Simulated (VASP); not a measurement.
MoS2: single point with LDA

The system is MoS2, a slab with vacuum.

```
Mo S
1.0
     3.18454    0.00000    0.00000
    -1.59227    2.75789    0.00000
     0.00000    0.00000   21.67053
Mo S
2 4
Direct
  0.66667 0.33333 0.14884
  0.33333 0.66667 0.85116
  0.33333 0.66667 0.22037
  0.66667 0.33333 0.92275
  0.33333 0.66667 0.07725
  0.66667 0.33333 0.77963
```

| Quantity | Value |
| --- | --- |
| Program | VASP 6.6.1 |
| Task | single point |
| Functional | LDA |
| Potentials or basis | VASP PAW LDA potentials, release 64 (Mo_sv, S) |
| Cutoff | 500 eV |
| k mesh | 8 × 8 × 1 |
| Occupations | fermi-dirac, width 0.1 eV |
| Spin | no spin polarisation |

The largest force is 0.362 eV/Å and the band gap on the k mesh is 1.42 eV (least direct gap 1.95 eV).

Forces in eV/Å, atoms in the order of the input:
```
Mo   0.000  0.000 -0.009
Mo   0.000  0.000  0.009
S    0.000  0.000 -0.362
S    0.000  0.000 -0.282
S    0.000  0.000  0.282
S    0.000  0.000  0.362
```

Levels at points of the mesh, in eV from the valence-band top:
| k point | band 24 | band 25 | band 26 | band 27 | band 28 | band 29 |
| --- | --- | --- | --- | --- | --- | --- |
| (0.00, 0.00, 0.00) | -1.71 | -0.51 | 0.00 | 2.38 | 2.38 | 2.38 |
| (0.50, 0.00, 0.00) | -1.34 | -1.03 | -0.99 | 1.83 | 1.85 | 2.31 |

It took 120 s on 1 thread of Intel Xeon 8259CL (shared host), peak memory 0.25 GiB.

Caveat: there is no dipole correction, which matters where the two faces differ.
